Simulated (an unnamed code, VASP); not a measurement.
**CuF in VASP and in the unnamed code**

The input POSCAR:

```
CuF
1.0
    3.5086571515      0.0000000000      0.0000000000
   -1.7543285757      3.0385862264      0.0000000000
    0.0000000000      0.0000000000      5.0825198637
Cu F
2 2
Direct
    0.3333333333      0.6666666667      0.2500000000
    0.6666666667      0.3333333333      0.7500000000
    0.6666666667      0.3333333333      0.2500000000
    0.3333333333      0.6666666667      0.7500000000
```

File INCAR.step1:

```
SYSTEM = CuF
PREC = Accurate
ENCUT = 520
ISMEAR = -1
SIGMA = 0.02
LREAL = .FALSE.
LASPH = .TRUE.
NELM = 80
NBANDS = 26
GGA = PE
ALGO = Normal
EDIFF = 1E-4
LWAVE = .TRUE.
LCHARG = .FALSE.
```

INCAR.step2

```
SYSTEM = CuF
PREC = Accurate
ENCUT = 520
EDIFF = 1E-7
ISMEAR = -1
SIGMA = 0.02
LREAL = .FALSE.
LASPH = .TRUE.
NELM = 80
ALGO = Normal
ISIF = 2
LWAVE = .FALSE.
LCHARG = .TRUE.
METAGGA = R2SCAN
LMIXTAU = .TRUE.
LELF = .TRUE.
LVHAR = .TRUE.
NBANDS = 26
ISTART = 1
```

Contents of KPOINTS:

```
Automatic mesh
0
G
  12 12 6
  0 0 0
```

Input for the unnamed code:

```yaml
crystal:
  lattice:
    - [3.5086571515, 0.0, 0.0]
    - [-1.7543285757, 3.0385862264, 0.0]
    - [0.0, 0.0, 5.0825198637]
  atoms:
    - { symbol: Cu, position: [0.3333333333, 0.6666666667, 0.25] }
    - { symbol: Cu, position: [0.6666666667, 0.3333333333, 0.75] }
    - { symbol: F, position: [0.6666666667, 0.3333333333, 0.25] }
    - { symbol: F, position: [0.3333333333, 0.6666666667, 0.75] }
kpoints:
  mp_grid: { grid: [12, 12, 6] }
  band_path:
    path:
      - [0.0, 0.0, 0.0]
      - [0.5, 0.0, 0.0]
      - [0.3333333333, 0.3333333333, 0.0]
      - [0.0, 0.0, 0.5]
      - [0.5, 0.0, 0.5]
      - [0.3333333333, 0.3333333333, 0.5]
      - [0.15, 0.0, 0.0]
    npoints: 1
hamiltonian:
  xc: r2scan
scf:
  occupations: { method: fermi_dirac, width: 0.02 }
  n_extra_bands: 5
output:
  forces: true
  stress: true
  eigenvalues: true
```

Alike in both runs: task single point; functional r2SCAN; k mesh 12 × 12 × 6; occupations fermi-dirac, width 0.02 eV; no spin polarisation.

```csv
,VASP,unnamed code
version,VASP 6.6.1,unnamed code
potentials or method,"VASP PAW PBE potentials, release 64 (Cu, F)","plane waves, PAW"
plane-wave cutoff (eV),520,500
valence electrons in the cell,36,52
```

```csv
,VASP,unnamed code,unnamed code less VASP
pressure (GPa),0.2,0.0,-0.22
"traceless stress, the component that is largest in VASP (GPa)",-0.44,0.02,+0.462
```

VASP's potentials were made for PBE, not for r2SCAN. VASP's potentials hold 36 valence electrons a cell and the unnamed code's 52, so a difference there can come from the potentials and not from the codes.
